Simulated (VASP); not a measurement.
# SiGe in VASP: single point with PBE+D3(BJ)

Aim: the single point of SiGe with PBE+D3(BJ).

Everything below comes from runs of VASP 6.6.1. Logs are shortened: lines on timing, memory, paths and dates and some standing lists are left out, and cuts for length are marked.

## Step 1: The cell of the first run

The cell holds a slab with vacuum, 4 atoms: a = 3.921 Å, b = 3.921 Å, c = 18.676 Å, α = 90.00°, β = 90.00°, γ = 120.00°.

## Step 2: Single point, PBE+D3(BJ) (layers slid over each other)

INCAR

```
  PREC = Accurate
  ENCUT = 410
  EDIFF = 1E-6
  ISMEAR = 0
  SIGMA = 0.1
  LREAL = False
  LASPH = True
  NELM = 120
  ALGO = Normal
  ISIF = 2
  LWAVE = False
  LCHARG = True
  LDIPOL = True
  IDIPOL = 3
  DIPOL = 0.5 0.5 0.366
  GGA = PE
  IVDW = 12
  LELF = True
  LVHAR = True
  LVACPOTAV = True
  NBANDS = 26
  GGA_COMPAT = False
  NELMDL = -8
```

KPOINTS

```
Automatic mesh
0
Gamma
  9 9 1
```

POSCAR

```
SiGe
1.0
    3.9205605378      0.0000000000      0.0000000000
   -1.9602802689      3.3953050228      0.0000000000
    0.0000000000      0.0000000000     18.6764415326
Si Ge
2 2
Direct
    0.3333333333      0.6666666667      0.2724405909
    0.3333333333      1.0000000000      0.4913377913
    0.6666666667      0.3333333333      0.2409452567
    0.6666666667      0.6666666667      0.4598424572
```

Potentials or basis: VASP PAW PBE potentials, release 64 (Si, Ge_d).

Command:

```sh
$ cat potpaw_PBE.64/Si/POTCAR potpaw_PBE.64/Ge_d/POTCAR > POTCAR
$ mpirun -np 1 vasp_std > vasp.out
```

OUTCAR:

```text
PREC = Accurate
   ENCUT = 410
   EDIFF = 1E-6
   ISMEAR = 0
   LREAL = False
   LASPH = True
   NELM = 120
   ISIF = 2
   GGA = PE
   IVDW = 12
   NELMDL = -8
 IVDW          = 12

 ion  position               nearest neighbor table
   1  0.333  0.667  0.272-   3 2.34   3 2.34   3 2.34
   2  0.333  0.000  0.491-   4 2.34   4 2.34   4 2.34
   3  0.667  0.333  0.241-   1 2.34   1 2.34   1 2.34
   4  0.667  0.667  0.460-   2 2.34   2 2.34   2 2.34

  LATTYP: Found a hexagonal cell.
 ALAT       =     3.9205605378
 C/A-ratio  =     4.7637171656

  Lattice vectors:

 A1 = (   3.9205605378,   0.0000000000,   0.0000000000)
 A2 = (  -1.9602802689,   3.3953050228,   0.0000000000)
 A3 = (   0.0000000000,   0.0000000000,  18.6764415326)

Analysis of symmetry for initial positions (statically):
=====================================================================
 Subroutine PRICEL returns:
 Original cell was already a primitive cell.

 Routine SETGRP: Setting up the symmetry group for a
 hexagonal supercell.

 Subroutine GETGRP returns: Found  1 space group operations
 (whereof  1 operations were pure point group operations)
 out of a pool of 24 trial point group operations.

The static configuration has the point symmetry C_1 .

Analysis of symmetry for dynamics (positions and initial velocities):
=====================================================================
 Subroutine PRICEL returns:
 Original cell was already a primitive cell.

 Routine SETGRP: Setting up the symmetry group for a
 hexagonal supercell.

 Subroutine GETGRP returns: Found  1 space group operations
 (whereof  1 operations were pure point group operations)
 out of a pool of 24 trial point group operations.

The dynamic configuration has the point symmetry C_1 .

 Subroutine INISYM returns: Found  1 space group operations
 (whereof  1 operations are pure point group operations),
 and found     1 'primitive' translations

----------------------------------------------------------------------------------------

                                     Primitive cell

  volume of cell :     248.6114

  direct lattice vectors                    reciprocal lattice vectors
     3.920560538  0.000000000  0.000000000     0.255065568  0.147262174  0.000000000
    -1.960280269  3.395305023  0.000000000     0.000000000  0.294524349  0.000000000
     0.000000000  0.000000000 18.676441533     0.000000000  0.000000000  0.053543390

  length of vectors
     3.920560538  3.920560538 18.676441533     0.294524349  0.294524349  0.053543390

  position of ions in fractional coordinates (direct lattice)
     0.333333333  0.666666667  0.272440591
     0.333333333  0.000000000  0.491337791
     0.666666667  0.333333333  0.240945257
     0.666666667  0.666666667  0.459842457

  ion indices of the primitive-cell ions
   primitive index   ion index
                 1           1
                 2           2
                 3           3
                 4           4

----------------------------------------------------------------------------------------

 KPOINTS: Automatic mesh

Automatic generation of k-mesh.
 Grid dimensions read from file:
 generate k-points for:    9    9    1

 Generating k-lattice:

  Cartesian coordinates                     Fractional coordinates (reciprocal lattice)
     0.028340619  0.016362464  0.000000000     0.111111111  0.000000000  0.000000000
     0.000000000  0.032724928  0.000000000     0.000000000  0.111111111  0.000000000
     0.000000000  0.000000000  0.053543390     0.000000000  0.000000000  1.000000000

  Length of vectors
     0.032724928  0.032724928  0.053543390

  Shift w.r.t. Gamma in fractional coordinates (k-lattice)
     0.000000000  0.000000000  0.000000000

 Subroutine IBZKPT returns following result:
 ===========================================

 Found     41 irreducible k-points:

 Following reciprocal coordinates:
            Coordinates               Weight
  0.000000  0.000000  0.000000      1.000000
  0.111111 -0.000000  0.000000      2.000000
  0.000000  0.111111  0.000000      2.000000
 -0.111111  0.111111  0.000000      2.000000
  0.222222  0.000000  0.000000      2.000000
  0.000000  0.222222  0.000000      2.000000
[... 16 lines left out ...]
  0.333333  0.111111  0.000000      2.000000
 -0.111111  0.444444  0.000000      2.000000
 [... further k-points ...]
   k-points           NKPTS =     41   k-points in BZ     NKDIM =     41   number of bands    NBANDS=     26
   number of dos      NEDOS =    301   number of ions     NIONS =      4
   total plane-waves  NPLWV =  98784
   dimension x,y,z NGX =    28 NGY =   28 NGZ =  126
   dimension x,y,z NGXF=    56 NGYF=   56 NGZF=  252
   ions per type =               2   2
   NGX,Y,Z   is equivalent  to a cutoff of  11.87, 11.87, 11.22 a.u.
   NGXF,Y,Z  is equivalent  to a cutoff of  23.75, 23.75, 22.43 a.u.
 SYSTEM =  unknown system
   PREC   = accura    normal or accurate (medium, high low for compatibility)
   ISTART =      0    job   : 0-new  1-cont  2-samecut
   ICHARG =      2    charge: 1-file 2-atom 10-const
   ISPIN  =      1    spin polarized calculation?
   LNONCOLLINEAR =      F non collinear calculations
   LSORBIT =      F    spin-orbit coupling
   LASPH  =      T    aspherical Exc in radial PAW
   ENCUT  =  410.0 eV  30.13 Ry    5.49 a.u.   6.47  6.47 30.83*2*pi/ulx,y,z
   NELM   =    120;   NELMIN=  2; NELMDL= -8     # of ELM steps
   EDIFF  = 0.1E-05   stopping-criterion for ELM
   LREAL  =      F    real-space projection
   EDIFFG = 0.1E-04   stopping-criterion for IOM
   NSW    =      0    number of steps for IOM
   IBRION =     -1    ionic relax: 0-MD 1-quasi-New 2-CG
   NFREE  =      0    steps in history (QN), initial steepest desc. (CG)
   ISIF   =      2    stress and relaxation
   ISYM   =      2    0-nonsym 1-usesym 2-fastsym
   POTIM  = 0.5000    time-step for ionic-motion
   TEBEG  =    0.0;   TEEND  =   0.0 temperature during run
   PSTRESS=    0.0 pullay stress
   NELECT =      36.0000    total number of electrons
   NUPDOWN=      -1.0000    fix difference up-down
   EMIN   =  10.00;   EMAX   =-10.00  energy-range for DOS
   EFERMI =   0.00;   METHOD = LEGACY
   ISMEAR =     0;   SIGMA  =   0.10  broadening in eV -4-tet -1-fermi 0-gaus
   EFERMI_NEDOS =   21; number of points for ismear=-14 and -15
   IALGO  =     38    algorithm
   IMIX   =      4    mixing-type and parameters
     AMIX     =   0.40;   BMIX     =  1.00
     AMIX_MAG =   1.60;   BMIX_MAG =  1.00
  volume/ion in A,a.u.               =      62.15       419.43
  Fermi-wavevector in a.u.,A,eV,Ry     =   0.859677  1.624554 10.055311  0.739045
  Thomas-Fermi vector in A             =   1.977068
   LORBIT       =      0    0 simple, 1 ext, 2 COOP (PROOUT), +10 PAW based schemes
   GGA     = PE    functional components
   LHFCALC =     F    Hartree Fock is set to
   AEXX    =    0.0000 exact exchange contribution
   IVDW    =    12    specifies the selected vdW correction
   LEPSILON=     F    determine dielectric tensor
   LRPA    =     F    only Hartree local field effects (RPA)
 non-spin polarized calculation
 Gauss-broadening in eV      SIGMA  =   0.10
  energy-cutoff  :      410.00
  volume of cell :      248.61
 maximum number of plane-waves:      4741
 NGX is ok and might be reduce to    28
   NGX = 13   NGY = 13   NGZ = 61

 dipolmoment           0.000000      0.000000     -0.002096 electrons x Angstroem

 number of electron      36.0000003 magnetization

 dipolmoment           0.000000      0.000000      0.008845 electrons x Angstroem

 Free energy of the ion-electron system (eV)
  ---------------------------------------------------
  ext. energy  EPLUGINS =         0.00000000
  ---------------------------------------------------
  free energy    TOTEN  =       -17.60268838 eV

  energy without entropy =      -17.60239184  energy(sigma->0) =      -17.60254011

 E-fermi :  -1.1835     XC(G=0):  -4.2710

 val. band max:       -1.3525676511   @ k =   0.3333   0.2222   0.0000
 cond. band min:      -1.0300827693   @ k =  -0.3333  -0.4444   0.0000
 fundamental gap:      0.3224848818
 Fermi energy:        -1.1834868611

 k-point     1 :       0.0000    0.0000    0.0000
  band No.  band energies     occupation
      1     -25.5983      2.00000
      2     -25.5721      2.00000
      3     -25.5656      2.00000
      4     -25.5645      2.00000
      5     -25.5430      2.00000
      6     -25.5413      2.00000
[... 18 lines left out ...]
     25       2.3886      0.00000
     26       2.4898      0.00000

 k-point     2 :       0.1111   -0.0000    0.0000
  band No.  band energies     occupation
      1     -25.5975      2.00000
      2     -25.5713      2.00000
      3     -25.5657      2.00000
      4     -25.5649      2.00000
      5     -25.5435      2.00000
      6     -25.5413      2.00000
[... 18 lines left out ...]
     25       2.8222      0.00000
     26       2.8960      0.00000

 k-point     3 :       0.0000    0.1111    0.0000
  band No.  band energies     occupation
      1     -25.5975      2.00000
      2     -25.5713      2.00000
      3     -25.5658      2.00000
      4     -25.5648      2.00000
      5     -25.5433      2.00000
      6     -25.5415      2.00000
[... 18 lines left out ...]
     25       2.8298      0.00000
     26       2.8907      0.00000

 k-point     4 :      -0.1111    0.1111    0.0000
  band No.  band energies     occupation
      1     -25.5975      2.00000
      2     -25.5714      2.00000
      3     -25.5660      2.00000
      4     -25.5645      2.00000
      5     -25.5431      2.00000
      6     -25.5417      2.00000
[... 18 lines left out ...]
     25       2.8096      0.00000
     26       2.9152      0.00000
[... 496 lines left out ...]
      1     -25.5942      2.00000
      2     -25.5680      2.00000
      3     -25.5675      2.00000
      4     -25.5652      2.00000
      5     -25.5452      2.00000
      6     -25.5416      2.00000
[... 18 lines left out ...]
     25       3.9256      0.00000
     26       4.0555      0.00000

 k-point    23 :       0.3333    0.1111    0.0000
  band No.  band energies     occupation
      1     -25.5925      2.00000
      2     -25.5682      2.00000
      3     -25.5661      2.00000
      4     -25.5657      2.00000
      5     -25.5465      2.00000
      6     -25.5415      2.00000
[... 18 lines left out ...]
     25       4.5936      0.00000
     26       5.1834      0.00000

 k-point    24 :      -0.1111    0.4444    0.0000
  band No.  band energies     occupation
      1     -25.5924      2.00000
      2     -25.5685      2.00000
      3     -25.5662      2.00000
      4     -25.5654      2.00000
      5     -25.5456      2.00000
      6     -25.5424      2.00000
[... 18 lines left out ...]
     25       4.9045      0.00000
     26       5.1228      0.00000

 [... further k-points ...]

------------------------ aborting loop because EDIFF is reached ----------------------------------------

 Edisp (eV)   -0.94576

 E8    (eV) :    -0.4200

  FORCE on cell =-STRESS in cart. coord.  units (eV):
  Direction    XX          YY          ZZ          XY          YZ          ZX
  --------------------------------------------------------------------------------------
  -------------------------------------------------------------------------------------
  Total      -0.35973    -0.21609    -0.90659    -0.06713     0.07520    -0.39089
  in kB      -2.31829    -1.39259    -5.84253    -0.43260     0.48460    -2.51907
  external pressure =       -3.18 kB  Pullay stress =        0.00 kB

 VOLUME and BASIS-vectors are now :
 -----------------------------------------------------------------------------
  energy-cutoff  :      410.00
  volume of cell :      248.61
      direct lattice vectors                 reciprocal lattice vectors
     3.920560538  0.000000000  0.000000000     0.255065568  0.147262174  0.000000000
    -1.960280269  3.395305023  0.000000000     0.000000000  0.294524349  0.000000000
     0.000000000  0.000000000 18.676441533     0.000000000  0.000000000  0.053543390

 POSITION                                       TOTAL-FORCE (eV/Angst)
 -----------------------------------------------------------------------------------
     -0.00000      2.26354      5.08822         0.093666      0.005243      0.245945
      1.30685      0.00000      9.17644        -0.005791      0.015668      0.005138
      1.96028      1.13177      4.50000         0.014988     -0.019842     -0.019172
      1.30685      2.26354      8.58822        -0.102863     -0.001069     -0.231911
 -----------------------------------------------------------------------------------
    total drift:                               -0.001052     -0.001814      0.003152

  FREE ENERGIE OF THE ION-ELECTRON SYSTEM (eV)
  ---------------------------------------------------
  free  energy   TOTEN  =       -18.5484532056 eV

  energy  without entropy=      -18.5481566657  energy(sigma->0) =      -18.54830494

 vacuum level on the upper side and lower side of the slab         3.462         3.342
```

Run time: 4.4 min. Hardware: 1 thread of Intel Xeon Platinum 8488C (Sapphire Rapids), shared host; peak memory 0.4 GiB.

Results:

```yaml
Free_energy: -18.5485 eV
Largest_force: 0.263 eV/Å
Band_gap_on_the_k_mesh: 0.32 eV (least direct gap 0.46 eV)
Dispersion_energy_per_atom: -0.236 eV
```

Forces on the atoms (eV/Å):
```
Si   0.094  0.005  0.246
Si  -0.006  0.016  0.005
Ge   0.015 -0.020 -0.019
Ge  -0.103 -0.001 -0.232
```

Levels at points of the mesh, in eV from the valence-band top:
```
           k point  band 14  band 15  band 16  band 17  band 18  band 19  band 20  band 21  band 22  band 23
(0.00, 0.00, 0.00)    -2.47    -0.67    -0.67    -0.60    -0.60     1.42     1.44     2.34     3.60     3.63
```

Caveat: the cell differs from its parent crystal (layers slid over each other).
